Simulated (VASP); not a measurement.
# BiOs in VASP: a series of runs

The runs below take BiOs through relaxation of cell and atoms, single point, with PBE.

Program: VASP 6.6.1. These are calculated values, not measurements. Logs are shortened: lines on timing, memory, paths and dates and some standing lists are left out, and cuts for length are marked.

### 1 The cell of the first run

Symmetry: Pm-3m, No. 221, cubic system. The conventional cell has a = 3.415 Å, b = 3.415 Å, c = 3.415 Å, α = 90.00°, β = 90.00°, γ = 90.00°. Bi (site symmetry m-3m) has 8 Os at 2.96 Å and 6 Bi at 3.42 Å within 3.9 Å. Within 3.9 Å of Os (site symmetry m-3m) lie 8 Bi at 2.96 Å and 6 Os at 3.42 Å.

### 2 Relaxation of cell and atoms, PBE

The input, INCAR:

```
SYSTEM = BiOs
ALGO = Normal ; EDIFF = 1E-7
EDIFFG = -0.04 ; ENCUT = 600
GGA = PE ; GGA_COMPAT = .False.
IBRION = 2 ; ISIF = 3
ISMEAR = 0 ; LASPH = .True.
LCHARG = .False. ; LREAL = .False.
LWAVE = .False. ; NELM = 120
NELMIN = 4 ; NSW = 90
PREC = Accurate ; SIGMA = 0.1
```

The input, KPOINTS:

```
k-points
0
Gamma
  6 6 6
  0 0 0
```

The input, POSCAR:

```
BiOs
1.0
    3.4152491589      0.0000000000      0.0000000000
    0.0000000000      3.4152491589      0.0000000000
    0.0000000000      0.0000000000      3.4152491589
Bi Os
1 1
Direct
    0.5000000000      0.5000000000      0.5000000000
    0.0000000000      0.0000000000      0.0000000000
```

Potentials or basis: VASP PAW PBE potentials, release 64 (Bi_d, Os).

The run is started by

```bash
> cat potpaw_PBE.64/Bi_d/POTCAR potpaw_PBE.64/Os/POTCAR > POTCAR
> mpirun -np 1 vasp_std > vasp.out
```

OUTCAR:

```text
SYSTEM = BiOs
   EDIFF = 1E-7
   EDIFFG = -0.04
   ENCUT = 600
   GGA = PE
   IBRION = 2
   ISIF = 3
   ISMEAR = 0
   LASPH = .True.
   LREAL = .False.
   NELM = 120
   NELMIN = 4
   NSW = 90
   PREC = Accurate

 ion  position               nearest neighbor table
   1  0.500  0.500  0.500-   2 2.96   2 2.96   2 2.96   2 2.96   2 2.96   2 2.96   2 2.96   2 2.96

   2  0.000  0.000  0.000-   1 2.96   1 2.96   1 2.96   1 2.96   1 2.96   1 2.96   1 2.96   1 2.96

  LATTYP: Found a simple cubic cell.
 ALAT       =     3.4152491589

  Lattice vectors:

 A1 = (   3.4152491589,   0.0000000000,   0.0000000000)
 A2 = (   0.0000000000,   3.4152491589,   0.0000000000)
 A3 = (   0.0000000000,   0.0000000000,   3.4152491589)

Analysis of symmetry for initial positions (statically):
=====================================================================
 Subroutine PRICEL returns:
 Original cell was already a primitive cell.

 Routine SETGRP: Setting up the symmetry group for a
 simple cubic supercell.

 Subroutine GETGRP returns: Found 48 space group operations
 (whereof 48 operations were pure point group operations)
 out of a pool of 48 trial point group operations.

The static configuration has the point symmetry O_h .

Analysis of symmetry for dynamics (positions and initial velocities):
=====================================================================
 Subroutine PRICEL returns:
 Original cell was already a primitive cell.

 Routine SETGRP: Setting up the symmetry group for a
 simple cubic supercell.

 Subroutine GETGRP returns: Found 48 space group operations
 (whereof 48 operations were pure point group operations)
 out of a pool of 48 trial point group operations.

The dynamic configuration has the point symmetry O_h .

 Subroutine INISYM returns: Found 48 space group operations
 (whereof 48 operations are pure point group operations),
 and found     1 'primitive' translations

----------------------------------------------------------------------------------------

                                     Primitive cell

  volume of cell :      39.8352

  direct lattice vectors                    reciprocal lattice vectors
     3.415249159  0.000000000  0.000000000     0.292804406  0.000000000  0.000000000
     0.000000000  3.415249159  0.000000000     0.000000000  0.292804406  0.000000000
     0.000000000  0.000000000  3.415249159     0.000000000  0.000000000  0.292804406

  length of vectors
     3.415249159  3.415249159  3.415249159     0.292804406  0.292804406  0.292804406

  position of ions in fractional coordinates (direct lattice)
     0.500000000  0.500000000  0.500000000
     0.000000000  0.000000000  0.000000000

  ion indices of the primitive-cell ions
   primitive index   ion index
                 1           1
                 2           2

----------------------------------------------------------------------------------------

 KPOINTS: k-points

Automatic generation of k-mesh.
 Grid dimensions read from file:
 generate k-points for:    6    6    6

 Generating k-lattice:

  Cartesian coordinates                     Fractional coordinates (reciprocal lattice)
     0.048800734  0.000000000  0.000000000     0.166666667  0.000000000  0.000000000
     0.000000000  0.048800734  0.000000000     0.000000000  0.166666667  0.000000000
     0.000000000  0.000000000  0.048800734     0.000000000  0.000000000  0.166666667

  Length of vectors
     0.048800734  0.048800734  0.048800734

  Shift w.r.t. Gamma in fractional coordinates (k-lattice)
     0.000000000  0.000000000  0.000000000

 Subroutine IBZKPT returns following result:
 ===========================================

 Found     20 irreducible k-points:

 Following reciprocal coordinates:
            Coordinates               Weight
  0.000000  0.000000  0.000000      1.000000
  0.166667  0.000000  0.000000      6.000000
  0.333333  0.000000  0.000000      6.000000
  0.500000  0.000000  0.000000      3.000000
  0.166667  0.166667  0.000000     12.000000
  0.333333  0.166667  0.000000     24.000000
[... 12 lines left out ...]
  0.500000  0.500000  0.333333      6.000000
  0.500000  0.500000  0.500000      1.000000
   k-points           NKPTS =     20   k-points in BZ     NKDIM =     20   number of bands    NBANDS=     15
   number of dos      NEDOS =    301   number of ions     NIONS =      2
   total plane-waves  NPLWV =  21952
   dimension x,y,z NGX =    28 NGY =   28 NGZ =   28
   dimension x,y,z NGXF=    56 NGYF=   56 NGZF=   56
   ions per type =               1   1
   NGX,Y,Z   is equivalent  to a cutoff of  13.63, 13.63, 13.63 a.u.
   NGXF,Y,Z  is equivalent  to a cutoff of  27.26, 27.26, 27.26 a.u.
 SYSTEM =  BiOs
   PREC   = accura    normal or accurate (medium, high low for compatibility)
   ISTART =      0    job   : 0-new  1-cont  2-samecut
   ICHARG =      2    charge: 1-file 2-atom 10-const
   ISPIN  =      1    spin polarized calculation?
   LNONCOLLINEAR =      F non collinear calculations
   LSORBIT =      F    spin-orbit coupling
   LASPH  =      T    aspherical Exc in radial PAW
   ENCUT  =  600.0 eV  44.10 Ry    6.64 a.u.   6.82  6.82  6.82*2*pi/ulx,y,z
   NELM   =    120;   NELMIN=  4; NELMDL= -5     # of ELM steps
   EDIFF  = 0.1E-06   stopping-criterion for ELM
   LREAL  =      F    real-space projection
   EDIFFG = -.4E-01   stopping-criterion for IOM
   NSW    =     90    number of steps for IOM
   IBRION =      2    ionic relax: 0-MD 1-quasi-New 2-CG
   NFREE  =      1    steps in history (QN), initial steepest desc. (CG)
   ISIF   =      3    stress and relaxation
   ISYM   =      2    0-nonsym 1-usesym 2-fastsym
   POTIM  = 0.5000    time-step for ionic-motion
   TEBEG  =    0.0;   TEEND  =   0.0 temperature during run
   PSTRESS=    0.0 pullay stress
   NELECT =      23.0000    total number of electrons
   NUPDOWN=      -1.0000    fix difference up-down
   EMIN   =  10.00;   EMAX   =-10.00  energy-range for DOS
   EFERMI =   0.00;   METHOD = LEGACY
   ISMEAR =     0;   SIGMA  =   0.10  broadening in eV -4-tet -1-fermi 0-gaus
   EFERMI_NEDOS =   21; number of points for ismear=-14 and -15
   IALGO  =     38    algorithm
   IMIX   =      4    mixing-type and parameters
     AMIX     =   0.40;   BMIX     =  1.00
     AMIX_MAG =   1.60;   BMIX_MAG =  1.00
  volume/ion in A,a.u.               =      19.92       134.41
  Fermi-wavevector in a.u.,A,eV,Ry     =   1.363207  2.576087 25.284149  1.858333
  Thomas-Fermi vector in A             =   2.489630
   LORBIT       =      0    0 simple, 1 ext, 2 COOP (PROOUT), +10 PAW based schemes
   GGA     = PE    functional components
   LHFCALC =     F    Hartree Fock is set to
   AEXX    =    0.0000 exact exchange contribution
   IVDW    =     0    specifies the selected vdW correction
   LEPSILON=     F    determine dielectric tensor
   LRPA    =     F    only Hartree local field effects (RPA)
 conjugate gradient relaxation of ions
 non-spin polarized calculation
 Gauss-broadening in eV      SIGMA  =   0.10
  energy-cutoff  :      600.00
  volume of cell :       39.84
 maximum number of plane-waves:      1357
 NGX is ok and might be reduce to    28

--------------------------------------- Ionic step        1  -------------------------------------------

 number of electron      22.9999993 magnetization

 Free energy of the ion-electron system (eV)
  ---------------------------------------------------
  ext. energy  EPLUGINS =         0.00000000
  ---------------------------------------------------
  free energy    TOTEN  =       -12.98496134 eV

  energy without entropy =      -12.97468811  energy(sigma->0) =      -12.97982473

------------------------ aborting loop because EDIFF is reached ----------------------------------------

  FORCE on cell =-STRESS in cart. coord.  units (eV):
  Direction    XX          YY          ZZ          XY          YZ          ZX
  --------------------------------------------------------------------------------------
  -------------------------------------------------------------------------------------
  Total        0.0982532      0.0982532      0.0982532     -0.0000000     -0.0000000      0.0000000
  in kB        3.9517553      3.9517553      3.9517553     -0.0000000     -0.0000000      0.0000000
  external PRESSURE =       3.9517553 kB  Pullay stress =       0.0000000 kB

 VOLUME and BASIS-vectors are now :
 -----------------------------------------------------------------------------
  energy-cutoff  :      600.00
  volume of cell :       39.84
      direct lattice vectors                 reciprocal lattice vectors
     3.415249159  0.000000000  0.000000000     0.292804406  0.000000000  0.000000000
     0.000000000  3.415249159  0.000000000     0.000000000  0.292804406  0.000000000
     0.000000000  0.000000000  3.415249159     0.000000000  0.000000000  0.292804406
[... 37 lines left out ...]
 POSITION                                       TOTAL-FORCE (eV/Angst)
 -----------------------------------------------------------------------------------
      1.71167      1.71167      1.71167        -0.000000     -0.000000      0.000000
      0.00000      0.00000      0.00000         0.000000      0.000000      0.000000
 -----------------------------------------------------------------------------------
    total drift:                                0.000000      0.000000      0.000000

  FREE ENERGIE OF THE ION-ELECTRON SYSTEM (eV)
  ---------------------------------------------------
  free  energy   TOTEN  =       -12.9847290037 eV

  energy  without entropy=      -12.9744806278  energy(sigma->0) =      -12.97960482

--------------------------------------- Ionic step        3  -------------------------------------------

 number of electron      22.9999993 magnetization

 Free energy of the ion-electron system (eV)
  ---------------------------------------------------
  ext. energy  EPLUGINS =         0.00000000
  ---------------------------------------------------
  free energy    TOTEN  =       -12.98509199 eV

  energy without entropy =      -12.97482727  energy(sigma->0) =      -12.97995963

 E-fermi :   9.7565     XC(G=0): -12.2940

 val. band max:        9.7416552494   @ k =   0.3333   0.1667   0.1667
 cond. band min:       9.8253579257   @ k =   0.5000   0.3333   0.3333
 fundamental gap:      0.0837026763
 Fermi energy:         9.7564845386

 k-point     1 :       0.0000    0.0000    0.0000
  band No.  band energies     occupation
      1     -13.3278      2.00000
      2     -13.3278      2.00000
      3     -13.1241      2.00000
      4     -13.1241      2.00000
      5     -13.1241      2.00000
      6      -4.3538      2.00000
      7       6.5090      2.00000
      8       6.5090      2.00000
      9       9.0674      2.00000
     10       9.0674      2.00000
     11       9.0674      2.00000
     12      10.5859      0.00000
     13      10.5859      0.00000
     14      10.5859      0.00000
     15      11.9043      0.00000
[... 362 lines left out ...]
 POSITION                                       TOTAL-FORCE (eV/Angst)
 -----------------------------------------------------------------------------------
      1.70915      1.70915      1.70915        -0.000000     -0.000000      0.000000
      0.00000      0.00000      0.00000         0.000000      0.000000      0.000000
 -----------------------------------------------------------------------------------
    total drift:                                0.000000      0.000000      0.000000

  FREE ENERGIE OF THE ION-ELECTRON SYSTEM (eV)
  ---------------------------------------------------
  free  energy   TOTEN  =       -12.9850919889 eV

  energy  without entropy=      -12.9748272745  energy(sigma->0) =      -12.97995963

 reached required accuracy - stopping structural energy minimisation
```

Wall time 28 s (1 thread of Intel Xeon 8481C, shared host); peak memory 0.17 GiB.

What came out:

| Quantity | Value |
| --- | --- |
| Free energy | -12.9851 eV |
| Relaxed volume | 19.97 Å³/atom |
| Relaxed cell | a = 3.418 Å, b = 3.418 Å, c = 3.418 Å, α = 90.00°, β = 90.00°, γ = 90.00° |
| Space group after relaxing (to 0.1 Å) | Pm-3m (No. 221) |
| Energy gained by relaxing | 0.1 meV/atom |
| Ionic steps | 3 |
| Pressure after relaxing | 0.0 GPa |
| Band gap on the k mesh | zero (an odd number of electrons rules out a gap without spin polarisation) |

The path:
```tsv
step	energy change (eV)	largest force (eV/Å)	pressure (GPa)	volume (Å³)
1	0.0000	0.0000	0.40	39.84
2	0.0002	0.0000	-0.66	40.12
3	-0.0001	0.0000	0.01	39.94
```

Final structure:
```
CELL_PARAMETERS angstrom
3.41829 0.00000 0.00000
0.00000 3.41829 0.00000
0.00000 0.00000 3.41829
ATOMIC_POSITIONS crystal
Bi 0.50000 0.50000 0.50000
Os 0.00000 0.00000 0.00000
```

Caveat: spin-orbit coupling is left out, which moves the levels of the heavy elements.

### 3 Single point, PBE

The input, INCAR:

```
ALGO = Normal
EDIFF = 1E-6
ENCUT = 600
GGA = PE
GGA_COMPAT = False
ISIF = 2
ISMEAR = 0
LASPH = True
LCHARG = False
LREAL = False
LWAVE = False
NBANDS = 18
NELM = 120
PREC = Accurate
SIGMA = 0.1
```

The input, KPOINTS:

```
k-points
0
Gamma
  6 6 4
```

The input, POSCAR:

```
BiOs
1.0
    3.4332417238      0.0000000000      0.0000000000
    0.0000000000      3.4332417238      0.0000000000
    0.0000000000      0.0000000000      3.3792640289
Bi Os
1 1
Direct
    0.5000000000      0.5000000000      0.5000000000
    0.0000000000      0.0000000000      0.0000000000
```

Potentials or basis: VASP PAW PBE potentials, release 64 (Bi_d, Os).

The run is started by

```bash
> cat potpaw_PBE.64/Bi_d/POTCAR potpaw_PBE.64/Os/POTCAR > POTCAR
> mpirun -np 1 vasp_std > vasp.out
```

OUTCAR:

```text
EDIFF = 1E-6
   ENCUT = 600
   GGA = PE
   ISIF = 2
   ISMEAR = 0
   LASPH = True
   LREAL = False
   NELM = 120
   PREC = Accurate

 ion  position               nearest neighbor table
   1  0.500  0.500  0.500-   2 2.96   2 2.96   2 2.96   2 2.96   2 2.96   2 2.96   2 2.96   2 2.96

   2  0.000  0.000  0.000-   1 2.96   1 2.96   1 2.96   1 2.96   1 2.96   1 2.96   1 2.96   1 2.96

  LATTYP: Found a simple tetragonal cell.
 ALAT       =     3.4332417238
 C/A-ratio  =     0.9842779218

  Lattice vectors:

 A1 = (   3.4332417238,   0.0000000000,   0.0000000000)
 A2 = (   0.0000000000,   3.4332417238,   0.0000000000)
 A3 = (   0.0000000000,   0.0000000000,   3.3792640289)

Analysis of symmetry for initial positions (statically):
=====================================================================
 Subroutine PRICEL returns:
 Original cell was already a primitive cell.

 Routine SETGRP: Setting up the symmetry group for a
 simple tetragonal supercell.

 Subroutine GETGRP returns: Found 16 space group operations
 (whereof 16 operations were pure point group operations)
 out of a pool of 16 trial point group operations.

The static configuration has the point symmetry D_4h.

Analysis of symmetry for dynamics (positions and initial velocities):
[... 159 lines left out ...]

 E-fermi :   9.8034     XC(G=0): -12.3113

 val. band max:        9.7763387497   @ k =   0.3333   0.0000   0.2500
 cond. band min:       9.8511380246   @ k =   0.1667   0.1667   0.2500
 fundamental gap:      0.0747992749
 Fermi energy:         9.8034412086

 k-point     1 :       0.0000    0.0000    0.0000
  band No.  band energies     occupation
      1     -13.3141      2.00000
      2     -13.2939      2.00000
      3     -13.1022      2.00000
      4     -13.0954      2.00000
      5     -13.0954      2.00000
      6      -4.3395      2.00000
[... 481 lines left out ...]
      5     -12.9991      2.00000
      6      -1.2036      2.00000
[... 10 lines left out ...]
     17      18.3313      0.00000
     18      21.4444      0.00000

 [... further k-points ...]

------------------------ aborting loop because EDIFF is reached ----------------------------------------

  FORCE on cell =-STRESS in cart. coord.  units (eV):
  Direction    XX          YY          ZZ          XY          YZ          ZX
  --------------------------------------------------------------------------------------
  -------------------------------------------------------------------------------------
  Total        0.0413701      0.0413701     -0.0103135      0.0000000     -0.0000000     -0.0000000
  in kB        1.6640489      1.6640489     -0.4148456      0.0000000     -0.0000000     -0.0000000
  external PRESSURE =       0.9710841 kB  Pullay stress =       0.0000000 kB

 VOLUME and BASIS-vectors are now :
 -----------------------------------------------------------------------------
  energy-cutoff  :      600.00
  volume of cell :       39.83
      direct lattice vectors                 reciprocal lattice vectors
     3.433241724  0.000000000  0.000000000     0.291269908  0.000000000  0.000000000
     0.000000000  3.433241724  0.000000000     0.000000000  0.291269908  0.000000000
     0.000000000  0.000000000  3.379264029     0.000000000  0.000000000  0.295922423

 POSITION                                       TOTAL-FORCE (eV/Angst)
 -----------------------------------------------------------------------------------
      1.71662      1.71662      1.68963         0.000000      0.000000      0.000000
      0.00000      0.00000      0.00000         0.000000      0.000000      0.000000
 -----------------------------------------------------------------------------------
    total drift:                                0.000000      0.000000      0.000000

  FREE ENERGIE OF THE ION-ELECTRON SYSTEM (eV)
  ---------------------------------------------------
  free  energy   TOTEN  =       -12.9666208801 eV

  energy  without entropy=      -12.9534547047  energy(sigma->0) =      -12.96003779
```

OSZICAR:

```text
N       E                     dE             d eps       ncg     rms          rms(c)
DAV:   1     0.218227164847E+03    0.21823E+03   -0.12974E+04  1082   0.168E+03
DAV:   2     0.487853767046E+01   -0.21335E+03   -0.20775E+03  1100   0.451E+02
DAV:   3    -0.127763117375E+02   -0.17655E+02   -0.17052E+02  1254   0.124E+02
DAV:   4    -0.132661422092E+02   -0.48983E+00   -0.48876E+00  1264   0.207E+01
DAV:   5    -0.132800517960E+02   -0.13910E-01   -0.13908E-01  1354   0.355E+00    0.803E+00
DAV:   6    -0.130190881171E+02    0.26096E+00   -0.12549E+00  1444   0.644E+00    0.301E+00
DAV:   7    -0.129782950335E+02    0.40793E-01   -0.12412E-01  1384   0.360E+00    0.223E+00
DAV:   8    -0.129672133347E+02    0.11082E-01   -0.37371E-02  1332   0.173E+00    0.146E-01
DAV:   9    -0.129666154957E+02    0.59784E-03   -0.31967E-03  1368   0.823E-01    0.606E-02
DAV:  10    -0.129666186836E+02   -0.31878E-05   -0.16281E-04  1268   0.119E-01    0.138E-02
DAV:  11    -0.129666212407E+02   -0.25571E-05   -0.11424E-05  1258   0.333E-02    0.760E-03
DAV:  12    -0.129666208801E+02    0.36063E-06   -0.72325E-07   648   0.950E-03
   1 F= -.12966621E+02 E0= -.12960038E+02  d E =-.131662E-01
```

Wall time 25 s (1 thread of Intel Xeon 8481C, shared host); peak memory 0.17 GiB.

What came out:

```
Free energy            : -12.9666 eV
Pressure               : 0.1 GPa
Band gap on the k mesh : zero (an odd number of electrons rules out a gap without spin polarisation)
```

Stress tensor (GPa, compression positive):
```
 0.17  0.00  0.00
 0.00  0.17  0.00
 0.00  0.00 -0.04
```

Levels at points of the mesh, in eV from the Fermi level:
```csv
k point,band 8,band 9,band 10,band 11,band 12,band 13,band 14,band 15
"(0.00, 0.00, 0.00)",-3.26,-0.75,-0.69,-0.69,0.70,0.70,1.08,2.16
"(0.50, 0.00, 0.00)",-3.10,-2.88,-2.70,-0.76,0.18,6.01,6.25,6.41
"(0.50, 0.50, 0.00)",-4.59,-3.61,-1.47,-1.47,0.18,0.21,1.33,4.32
"(0.00, 0.00, 0.50)",-3.03,-2.87,-2.87,-0.81,0.36,5.88,6.28,6.28
"(0.50, 0.00, 0.50)",-4.50,-3.48,-1.59,-1.53,0.08,0.26,1.51,4.05
"(0.50, 0.50, 0.50)",-5.68,-5.68,0.29,0.35,2.22,2.25,2.25,2.68
```

Caveat: the k points lie up to 0.46 Å⁻¹ apart, too coarse for converged energies and pressures of a metal; spin-orbit coupling is left out, which moves the levels of the heavy elements.

The gap in the log of VASP goes by the Fermi energy; the results here count the filled bands.